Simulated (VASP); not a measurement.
# Al2Ru (Fdd2) in VASP: notebook

Al2Ru is run at these levels: PBEsol; tasks: single point.

Everything below comes from runs of VASP 6.6.1. Logs are shortened: lines on timing, memory, paths and dates and some standing lists are left out, and cuts for length are marked.

## Step 1: The cell of the first run

The structure is orthorhombic, space group Fdd2 (No. 43). Conventional cell: a = 7.975 Å, b = 8.770 Å, c = 4.701 Å, α = 90.00°, β = 90.00°, γ = 90.00°. Within 3.4 Å of Al (site symmetry 1) lie 5 Ru at 2.54 to 2.80 Å and 9 Al at 2.59 to 3.30 Å. Within 3.4 Å of Ru (site symmetry 2) lie 10 Al at 2.54 to 2.80 Å and 4 Ru at 3.19 Å.

## Step 2: Single point, PBEsol (atoms displaced along a vibrational mode)

INCAR reads:

```
SYSTEM = Al2Ru
  ALGO = Normal
  EDIFF = 1E-6
  ENCUT = 500
  GGA = PS
  GGA_COMPAT = .FALSE.
  ISIF = 2
  ISMEAR = 0
  LASPH = .TRUE.
  LCHARG = .FALSE.
  LREAL = .FALSE.
  LWAVE = .FALSE.
  NBANDS = 29
  NELM = 120
  PREC = Accurate
  SIGMA = 0.03
```

KPOINTS reads:

```
k-points
0
G
  10 10 10
  0 0 0
```

POSCAR reads:

```
Al2Ru
1.0
    0.0000000000      3.9876480406      4.3850793487
    2.3505690924      0.0000000000      4.3850793487
    2.3505690924      3.9876480406      0.0000000000
Al Ru
4 2
Direct
    0.0821256102      0.3993686676      0.0757707370
    0.4427349852      0.0757707370      0.3993686676
    0.1742292630      0.8072650148      0.1678743898
    0.8506313324      0.1678743898      0.8072650148
    0.7433632422      0.7566367578      0.7566367578
    0.4933632422      0.5066367578      0.5066367578
```

Potentials or basis: VASP PAW PBE potentials, release 64 (Al, Ru_pv).

On the command line:

```
$ cat potpaw_PBE.64/Al/POTCAR potpaw_PBE.64/Ru_pv/POTCAR > POTCAR
$ mpirun -np 1 vasp_std > vasp.out
```

OUTCAR:

```text
SYSTEM = Al2Ru
   EDIFF = 1E-6
   ENCUT = 500
   GGA = PS
   ISIF = 2
   ISMEAR = 0
   LASPH = .TRUE.
   LREAL = .FALSE.
   NELM = 120
   PREC = Accurate

 ion  position               nearest neighbor table
   1  0.082  0.399  0.076-   6 2.54   3 2.59   3 2.59   6 2.60   5 2.63   5 2.64   2 2.67   2 2.67
                             2 2.73   5 2.80   4 3.08   4 3.08   4 3.30   4 3.30
   2  0.443  0.076  0.399-   6 2.54   4 2.59   4 2.59   6 2.60   5 2.63   5 2.64   1 2.67   1 2.67
                             1 2.73   5 2.80   3 3.08   3 3.08   3 3.30   3 3.30
   3  0.174  0.807  0.168-   5 2.54   1 2.59   1 2.59   5 2.60   6 2.63   6 2.64   4 2.67   4 2.67
                             4 2.73   6 2.80   2 3.08   2 3.08   2 3.30   2 3.30
   4  0.851  0.168  0.807-   5 2.54   2 2.59   2 2.59   5 2.60   6 2.63   6 2.64   3 2.67   3 2.67
                             3 2.73   6 2.80   1 3.08   1 3.08   1 3.30   1 3.30
   5  0.743  0.757  0.757-   3 2.54   4 2.54   4 2.60   3 2.60   1 2.63   2 2.63   1 2.64   2 2.64
                             2 2.80   1 2.80   6 3.19   6 3.19   6 3.19   6 3.19
   6  0.493  0.507  0.507-   1 2.54   2 2.54   1 2.60   2 2.60   3 2.63   4 2.63   3 2.64   4 2.64
                             4 2.80   3 2.80   5 3.19   5 3.19   5 3.19   5 3.19

  LATTYP: Found a face centered orthorhombic cell.
 ALAT       =     4.7011381848
 B/A-ratio  =     1.6964606799
 C/A-ratio  =     1.8655394402

  Lattice vectors:

 A1 = (   0.0000000000,   3.9876480406,   4.3850793487)
 A2 = (   2.3505690924,   0.0000000000,   4.3850793487)
 A3 = (   2.3505690924,   3.9876480406,   0.0000000000)

Analysis of symmetry for initial positions (statically):
=====================================================================
 Subroutine PRICEL returns:
 Original cell was already a primitive cell.

 Routine SETGRP: Setting up the symmetry group for a
 face centered orthorhombic supercell.

 Subroutine GETGRP returns: Found  4 space group operations
 (whereof  2 operations were pure point group operations)
 out of a pool of  8 trial point group operations.

The static configuration has the point symmetry C_2 .
 The point group associated with its full space group is C_2v.

Analysis of symmetry for dynamics (positions and initial velocities):
=====================================================================
 Subroutine PRICEL returns:
 Original cell was already a primitive cell.

 Routine SETGRP: Setting up the symmetry group for a
 face centered orthorhombic supercell.

 Subroutine GETGRP returns: Found  4 space group operations
 (whereof  2 operations were pure point group operations)
 out of a pool of  8 trial point group operations.

The dynamic configuration has the point symmetry C_2 .
 The point group associated with its full space group is C_2v.

 Subroutine INISYM returns: Found  4 space group operations
 (whereof  2 operations are pure point group operations),
 and found     1 'primitive' translations

----------------------------------------------------------------------------------------

                                     Primitive cell

  volume of cell :      82.2048

  direct lattice vectors                    reciprocal lattice vectors
     0.000000000  3.987648041  4.385079349    -0.212714445  0.125387194  0.114023022
     2.350569092  0.000000000  4.385079349     0.212714445 -0.125387194  0.114023022
     2.350569092  3.987648041  0.000000000     0.212714445  0.125387194 -0.114023022

  length of vectors
     5.927078352  4.975348827  4.628878045     0.271975428  0.271975428  0.271975428

  position of ions in fractional coordinates (direct lattice)
     0.082125610  0.399368668  0.075770737
     0.442734985  0.075770737  0.399368668
     0.174229263  0.807265015  0.167874390
     0.850631332  0.167874390  0.807265015
     0.743363242  0.756636758  0.756636758
     0.493363242  0.506636758  0.506636758

  ion indices of the primitive-cell ions
   primitive index   ion index
                 1           1
                 2           2
                 3           3
                 4           4
                 5           5
                 6           6

----------------------------------------------------------------------------------------

 KPOINTS: k-points

Automatic generation of k-mesh.
 Grid dimensions read from file:
 generate k-points for:   10   10   10

 Generating k-lattice:

  Cartesian coordinates                     Fractional coordinates (reciprocal lattice)
    -0.021271445  0.012538719  0.011402302     0.100000000  0.000000000  0.000000000
     0.021271445 -0.012538719  0.011402302     0.000000000  0.100000000 -0.000000000
     0.021271445  0.012538719 -0.011402302     0.000000000 -0.000000000  0.100000000

  Length of vectors
     0.027197543  0.027197543  0.027197543

  Shift w.r.t. Gamma in fractional coordinates (k-lattice)
     0.000000000  0.000000000  0.000000000

 Subroutine IBZKPT returns following result:
 ===========================================

 Found    171 irreducible k-points:

 Following reciprocal coordinates:
            Coordinates               Weight
  0.000000  0.000000  0.000000      1.000000
  0.100000  0.000000  0.000000      8.000000
  0.200000  0.000000  0.000000      8.000000
  0.300000 -0.000000  0.000000      8.000000
  0.400000  0.000000  0.000000      8.000000
  0.500000  0.000000  0.000000      4.000000
[... 16 lines left out ...]
  0.300000  0.300000  0.000000      2.000000
  0.400000  0.300000 -0.000000      8.000000
 [... further k-points ...]
   k-points           NKPTS =    171   k-points in BZ     NKDIM =    171   number of bands    NBANDS=     29
   number of dos      NEDOS =    301   number of ions     NIONS =      6
   total plane-waves  NPLWV =  62208
   dimension x,y,z NGX =    48 NGY =   36 NGZ =   36
   dimension x,y,z NGXF=    96 NGYF=   72 NGZF=   72
   ions per type =               4   2
   NGX,Y,Z   is equivalent  to a cutoff of  13.46, 12.03, 12.93 a.u.
   NGXF,Y,Z  is equivalent  to a cutoff of  26.93, 24.06, 25.86 a.u.
 SYSTEM =  Al2Ru
   PREC   = accura    normal or accurate (medium, high low for compatibility)
   ISTART =      0    job   : 0-new  1-cont  2-samecut
   ICHARG =      2    charge: 1-file 2-atom 10-const
   ISPIN  =      1    spin polarized calculation?
   LNONCOLLINEAR =      F non collinear calculations
   LSORBIT =      F    spin-orbit coupling
   LASPH  =      T    aspherical Exc in radial PAW
   ENCUT  =  500.0 eV  36.75 Ry    6.06 a.u.  10.81  9.07  8.44*2*pi/ulx,y,z
   NELM   =    120;   NELMIN=  2; NELMDL= -5     # of ELM steps
   EDIFF  = 0.1E-05   stopping-criterion for ELM
   LREAL  =      F    real-space projection
   EDIFFG = 0.1E-04   stopping-criterion for IOM
   NSW    =      0    number of steps for IOM
   IBRION =     -1    ionic relax: 0-MD 1-quasi-New 2-CG
   NFREE  =      0    steps in history (QN), initial steepest desc. (CG)
   ISIF   =      2    stress and relaxation
   ISYM   =      2    0-nonsym 1-usesym 2-fastsym
   POTIM  = 0.5000    time-step for ionic-motion
   TEBEG  =    0.0;   TEEND  =   0.0 temperature during run
   PSTRESS=    0.0 pullay stress
   NELECT =      40.0000    total number of electrons
   NUPDOWN=      -1.0000    fix difference up-down
   EMIN   =  10.00;   EMAX   =-10.00  energy-range for DOS
   EFERMI =   0.00;   METHOD = LEGACY
   ISMEAR =     0;   SIGMA  =   0.03  broadening in eV -4-tet -1-fermi 0-gaus
   EFERMI_NEDOS =   21; number of points for ismear=-14 and -15
   IALGO  =     38    algorithm
   IMIX   =      4    mixing-type and parameters
     AMIX     =   0.40;   BMIX     =  1.00
     AMIX_MAG =   1.60;   BMIX_MAG =  1.00
  volume/ion in A,a.u.               =      13.70        92.46
  Fermi-wavevector in a.u.,A,eV,Ry     =   1.287644  2.433294 22.558820  1.658026
  Thomas-Fermi vector in A             =   2.419646
   LORBIT       =      0    0 simple, 1 ext, 2 COOP (PROOUT), +10 PAW based schemes
   GGA     = PS    functional components
   LHFCALC =     F    Hartree Fock is set to
   AEXX    =    0.0000 exact exchange contribution
   IVDW    =     0    specifies the selected vdW correction
   LEPSILON=     F    determine dielectric tensor
   LRPA    =     F    only Hartree local field effects (RPA)
 non-spin polarized calculation
 Gauss-broadening in eV      SIGMA  =   0.03
  energy-cutoff  :      500.00
  volume of cell :       82.20
 maximum number of plane-waves:      2130
 NGX is ok and might be reduce to    48
   NGX = 21   NGY = 19   NGZ = 17

 number of electron      40.0000001 magnetization

 Free energy of the ion-electron system (eV)
  ---------------------------------------------------
  ext. energy  EPLUGINS =         0.00000000
  ---------------------------------------------------
  free energy    TOTEN  =       -40.78843656 eV

  energy without entropy =      -40.78842716  energy(sigma->0) =      -40.78843186

 E-fermi :  10.6888     XC(G=0): -12.0198

 val. band max:       10.6538684687   @ k =   0.0000   0.0000   0.0000
 cond. band min:      10.7305187978   @ k =   0.0000   0.3000   0.3000
 fundamental gap:      0.0766503291
 Fermi energy:        10.6887671417

 k-point     1 :       0.0000    0.0000    0.0000
  band No.  band energies     occupation
      1     -32.0351      2.00000
      2     -31.9527      2.00000
      3     -31.9458      2.00000
      4     -31.9003      2.00000
      5     -31.8888      2.00000
      6     -31.8819      2.00000
[... 21 lines left out ...]
     28      14.5700      0.00000
     29      15.2678      0.00000

 k-point     2 :       0.1000    0.0000    0.0000
  band No.  band energies     occupation
      1     -32.0341      2.00000
      2     -31.9578      2.00000
      3     -31.9419      2.00000
      4     -31.9006      2.00000
      5     -31.8888      2.00000
      6     -31.8819      2.00000
[... 21 lines left out ...]
     28      15.1795      0.00000
     29      15.6995      0.00000

 k-point     3 :       0.2000    0.0000    0.0000
  band No.  band energies     occupation
      1     -32.0312      2.00000
      2     -31.9657      2.00000
      3     -31.9374      2.00000
      4     -31.9009      2.00000
      5     -31.8892      2.00000
      6     -31.8819      2.00000
[... 21 lines left out ...]
     28      16.0715      0.00000
     29      16.3999      0.00000

 k-point     4 :       0.3000   -0.0000    0.0000
  band No.  band energies     occupation
      1     -32.0272      2.00000
      2     -31.9736      2.00000
      3     -31.9348      2.00000
      4     -31.9007      2.00000
      5     -31.8897      2.00000
      6     -31.8820      2.00000
[... 21 lines left out ...]
     28      16.8739      0.00000
     29      17.5920      0.00000

 k-point     5 :       0.4000    0.0000    0.0000
  band No.  band energies     occupation
      1     -32.0233      2.00000
      2     -31.9798      2.00000
      3     -31.9339      2.00000
      4     -31.9000      2.00000
      5     -31.8900      2.00000
      6     -31.8821      2.00000
[... 21 lines left out ...]
     28      17.2618      0.00000
     29      18.0234      0.00000
[... 510 lines left out ...]
     28      17.0815      0.00000
     29      17.5803      0.00000

 k-point    22 :      -0.2000    0.2000   -0.0000
  band No.  band energies     occupation
      1     -32.0263      2.00000
      2     -31.9784      2.00000
      3     -31.9313      2.00000
      4     -31.8978      2.00000
      5     -31.8917      2.00000
      6     -31.8833      2.00000
[... 21 lines left out ...]
     28      17.1392      0.00000
     29      17.5311      0.00000

 k-point    23 :       0.3000    0.3000    0.0000
  band No.  band energies     occupation
      1     -32.0181      2.00000
      2     -31.9674      2.00000
      3     -31.9439      2.00000
      4     -31.9180      2.00000
      5     -31.8832      2.00000
      6     -31.8761      2.00000
[... 21 lines left out ...]
     28      15.3533      0.00000
     29      16.1494      0.00000

 k-point    24 :       0.4000    0.3000   -0.0000
  band No.  band energies     occupation
      1     -32.0128      2.00000
      2     -31.9753      2.00000
      3     -31.9402      2.00000
      4     -31.9209      2.00000
      5     -31.8820      2.00000
      6     -31.8763      2.00000
[... 21 lines left out ...]
     28      15.5006      0.00000
     29      16.5851      0.00000

 [... further k-points ...]

------------------------ aborting loop because EDIFF is reached ----------------------------------------

  FORCE on cell =-STRESS in cart. coord.  units (eV):
  Direction    XX          YY          ZZ          XY          YZ          ZX
  --------------------------------------------------------------------------------------
  -------------------------------------------------------------------------------------
  Total        0.3404046      0.0766316      0.1575734      0.0000000      0.0000000      0.0000000
  in kB        6.6345082      1.4935548      3.0711149      0.0000000      0.0000000      0.0000000
  external PRESSURE =       3.7330593 kB  Pullay stress =       0.0000000 kB

 VOLUME and BASIS-vectors are now :
 -----------------------------------------------------------------------------
  energy-cutoff  :      500.00
  volume of cell :       82.20
      direct lattice vectors                 reciprocal lattice vectors
     0.000000000  3.987648041  4.385079349    -0.212714445  0.125387194  0.114023022
     2.350569092  0.000000000  4.385079349     0.212714445 -0.125387194  0.114023022
     2.350569092  3.987648041  0.000000000     0.212714445  0.125387194 -0.114023022

 POSITION                                       TOTAL-FORCE (eV/Angst)
 -----------------------------------------------------------------------------------
      1.11685      0.62964      2.11139         0.107037     -0.048577      0.146614
      1.11685      3.35801      2.27369         0.107037      0.048577     -0.146614
      2.29213      1.36419      4.30393         0.107037      0.048577      0.146614
      2.29213      6.61111      4.46623         0.107037     -0.048577     -0.146614
      3.55705      5.98147      6.57762        -0.214075      0.000000      0.000000
      2.38177      3.98765      4.38508        -0.214075      0.000000      0.000000
 -----------------------------------------------------------------------------------
    total drift:                                0.000118     -0.000008     -0.000012

  FREE ENERGIE OF THE ION-ELECTRON SYSTEM (eV)
  ---------------------------------------------------
  free  energy   TOTEN  =       -40.7884365627 eV

  energy  without entropy=      -40.7884271553  energy(sigma->0) =      -40.78843186
```

It took 6.3 min on 1 thread of Oxide Virtual Turin-like, shared host; peak memory 0.42 GiB.

What came out:

```
Free energy   : -40.7884 eV
Pressure      : 0.4 GPa
Largest force : 0.214 eV/Å
```

Forces in eV/Å, atoms in the order of the input:
```
Al   0.107 -0.049  0.147
Al   0.107  0.049 -0.147
Al   0.107  0.049  0.147
Al   0.107 -0.049 -0.147
Ru  -0.214  0.000  0.000
Ru  -0.214  0.000  0.000
```

Stress tensor (GPa, compression positive):
```
0.66 0.00 0.00
0.00 0.15 0.00
0.00 0.00 0.31
```

Caveat: the cell differs from its parent crystal (atoms displaced along a vibrational mode); the PAW data sets were made with another functional, which shifts forces and pressure a little.

## Step 3: Single point, PBEsol (atoms displaced along a vibrational mode)

INCAR reads:

```
PREC = Accurate ; ENCUT = 500
EDIFF = 1E-6 ; ISMEAR = 0
SIGMA = 0.03 ; LREAL = False
LASPH = True ; NELM = 120
ALGO = Normal ; ISIF = 2
LWAVE = False ; LCHARG = True
GGA = PS ; LELF = True
LVHAR = True ; NBANDS = 29
GGA_COMPAT = False
```

KPOINTS reads:

```
Automatic mesh
0
Gamma
  10 10 10
```

POSCAR reads:

```
Al2Ru
1.0
    0.0000000000      3.9876480406      4.3850793487
    2.3505690924      0.0000000000      4.3850793487
    2.3505690924      3.9876480406      0.0000000000
Al Ru
4 2
Direct
    0.0773594553      0.4318934058      0.0805368919
    0.4102102470      0.0805368919      0.4318934058
    0.1694631081      0.8397897530      0.1726405447
    0.8181065942      0.1726405447      0.8397897530
    0.7533183789      0.7466816211      0.7466816211
    0.5033183789      0.4966816211      0.4966816211
```

Potentials or basis: VASP PAW PBE potentials, release 64 (Al, Ru_pv).

On the command line:

```
$ cat potpaw_PBE.64/Al/POTCAR potpaw_PBE.64/Ru_pv/POTCAR > POTCAR
$ mpirun -np 1 vasp_std > vasp.out
```

It took 7.5 min on 1 thread of Oxide Virtual Turin-like, shared host; peak memory 0.42 GiB.

Results (log left out):

```yaml
Free_energy: -40.8203 eV
Pressure: 0.2 GPa
Largest_force: 0.104 eV/Å
```

Forces in eV/Å, atoms in the order of the input:
```
Al  -0.052 -0.013 -0.072
Al  -0.052  0.013  0.072
Al  -0.052  0.013 -0.072
Al  -0.052 -0.013  0.072
Ru   0.104  0.000  0.000
Ru   0.104  0.000  0.000
```

Stress tensor (GPa, compression positive):
```
0.25 0.00 0.00
0.00 0.11 0.00
0.00 0.00 0.18
```

Levels at points of the mesh, in eV from the Fermi level:
```
           k point  band 16  band 17  band 18  band 19  band 20  band 21  band 22  band 23  band 24  band 25
(0.00, 0.00, 0.00)    -3.00    -2.05    -1.29    -1.27    -0.04     1.64     2.25     2.32     2.56     2.74
(0.50, 0.00, 0.00)    -2.58    -2.23    -2.15    -1.18    -0.93     0.30     0.69     1.80     3.23     4.18
(0.50, 0.50, 0.00)    -2.39    -1.63    -1.63    -1.39    -1.39     2.21     2.21     2.44     2.44     3.60
(0.50, 0.00, 0.50)    -2.83    -2.33    -2.33    -1.49    -1.49     1.71     1.71     2.39     2.39     3.19
(0.00, 0.50, 0.50)    -2.90    -2.56    -2.56    -1.31    -1.31     0.31     0.31     4.62     4.62     4.79
```

Caveat: the cell differs from its parent crystal (atoms displaced along a vibrational mode); the PAW data sets were made with another functional, which shifts forces and pressure a little.
